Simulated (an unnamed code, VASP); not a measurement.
**Two plane-wave programs on Bi2Se3**

```
CELL_PARAMETERS angstrom
2.07150 1.19598 9.54533
-2.07150 1.19598 9.54533
0.00000 -2.39196 9.54533
ATOMIC_POSITIONS crystal
Bi 0.47814 0.35187 0.35187
Bi 0.59920 0.59920 0.59920
Se 0.00000 0.00000 0.00000
Se 0.21170 0.21170 0.21170
Se 0.78830 0.78830 0.78830
```

Alike in both runs: task single point; functional PBE; k mesh 12 × 12 × 12; occupations gaussian, width 0.03 eV; no spin polarisation.

```csv
,VASP,unnamed code
version,VASP 6.6.1,unnamed code
potentials or method,"VASP PAW PBE potentials, release 64 (Bi_d, Se)","scalar-relativistic, plane waves, PAW"
plane-wave cutoff (eV),500,420
valence electrons in the cell,48,78
```

VASP gave:

- gap on the k mesh at the Fermi level (eV): 0.49
- least direct gap on the mesh (eV): 0.49
- pressure (GPa): 3.0
- traceless stress, the component that is largest in VASP (GPa): 0.72
- rms of the force components (eV/Å): 0.581

Question: Which values does the unnamed code return?

Answer: gap on the k mesh at the Fermi level (eV): 0.48; least direct gap on the mesh (eV): 0.48; pressure (GPa): 3.0; traceless stress, the component that is largest in VASP (GPa): 0.72; rms of the force components (eV/Å): 0.580.

Atom by atom the forces differ by 0.006 eV/Å (rms over components). With one functional, cell and mesh, what is left measures potentials, basis and numerics. VASP's potentials hold 48 valence electrons a cell and the unnamed code's 78, so a difference there can come from the potentials and not from the codes.

Neither program's run includes spin-orbit coupling.

Run times:

|  | VASP | unnamed code |
| --- | --- | --- |
| wall time | not given | 49 s |
| run on | 4 cores (one MPI rank each) | 2 threads |
| processor | Intel Xeon 6975P-C (Granite Rapids) | AMD EPYC 9R45 (Zen 5) |
| launch command | `mpirun -np 4 vasp_std > vasp.out` | `dft run input.yaml --threads 2 --pin off --max-ram 5120MiB --backend cpu --events-out ev --progress --plain --runs-dir out` |

Each run was timed once on a shared host, so it is rough. A run may also have computed things that aren't shown. The unnamed code was a development build. These times show the scale of the cost.
